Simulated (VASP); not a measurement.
The system is Si3N4.

```
Si N
1.0
     7.60440    0.00000    0.00000
    -3.80220    6.58560    0.00000
     0.00000    0.00000    2.90630
Si N
6 8
Direct
  0.76848 0.17456 0.25000
  0.59392 0.76848 0.75000
  0.82544 0.59392 0.25000
  0.23152 0.82544 0.75000
  0.40608 0.23152 0.25000
  0.17456 0.40608 0.75000
  0.03050 0.33024 0.25000
  0.70026 0.03050 0.75000
  0.66976 0.70026 0.25000
  0.96950 0.66976 0.75000
  0.29974 0.96950 0.25000
  0.33024 0.29974 0.75000
  0.66667 0.33333 0.25000
  0.33333 0.66667 0.75000
```

```yaml
Program: VASP 6.6.1
Task: relaxation of cell and atoms
Functional: LDA
Potentials_or_basis: VASP PAW LDA potentials, release 64 (Si, N)
Cutoff: 600 eV
k_mesh: 6 × 6 × 2
Occupations: fermi-dirac, width 0.02 eV
Spin: no spin polarisation
```

At the start: pressure -2.3 GPa; volume 10.40 Å³/atom.

Question: How do energy, volume and symmetry change on relaxing?

Answer: Over 15 steps the energy falls by 11.2 meV/atom and the volume is 10.28 Å³/atom (-1.1 %); space group P6_3/m (No. 176, to 0.1 Å) before and after.

Step by step:
| step | energy change (eV) | largest force (eV/Å) | pressure (GPa) | volume (Å³) |
| --- | --- | --- | --- | --- |
| 1 | 0.0000 | 0.3729 | -2.29 | 145.55 |
| 2 | -0.1282 | 0.3387 | 2.67 | 142.38 |
| 3 | -0.1389 | 0.2808 | 1.54 | 143.07 |
| 4 | -0.1382 | 0.3716 | -1.54 | 144.63 |
| 5 | -0.1501 | 0.1428 | 0.01 | 143.83 |
| 6 | -0.1536 | 0.0928 | -0.42 | 144.08 |
| 7 | -0.1537 | 0.0960 | -0.45 | 144.10 |
| 8 | -0.1559 | 0.0283 | 0.02 | 143.86 |
| 9 | -0.1560 | 0.0280 | 0.08 | 143.83 |
| 10 | -0.1562 | 0.0293 | 0.00 | 143.88 |
| 11 | -0.1567 | 0.0338 | -0.21 | 144.03 |
| 12 | -0.1569 | 0.0232 | -0.14 | 144.00 |
| 13 | -0.1571 | 0.0249 | 0.05 | 143.91 |
| 14 | -0.1571 | 0.0149 | 0.07 | 143.90 |
| 15 | -0.1571 | 0.0086 | 0.09 | 143.90 |

Final structure:
```
CELL_PARAMETERS angstrom
7.49408 0.00000 0.00000
-3.74704 6.49007 0.00000
0.00000 0.00000 2.95859
ATOMIC_POSITIONS crystal
Si 0.76928 0.17345 0.25000
Si 0.59583 0.76928 0.75000
Si 0.82655 0.59583 0.25000
Si 0.23072 0.82655 0.75000
Si 0.40416 0.23072 0.25000
Si 0.17345 0.40417 0.75000
N 0.03440 0.32977 0.25000
N 0.70464 0.03440 0.75000
N 0.67023 0.70464 0.25000
N 0.96560 0.67023 0.75000
N 0.29536 0.96560 0.25000
N 0.32977 0.29536 0.75000
N 0.66667 0.33333 0.25000
N 0.33333 0.66667 0.75000
```

Caveat: the k points lie up to 1.06 Å⁻¹ apart in the final cell.

Timing: the LDA cell relaxation behind this (14 atoms in its input) took 18 min on one MPI rank of virtual AMD Turin. Command: `mpirun -np 1 vasp_std > vasp.out`. The host was shared with other jobs.
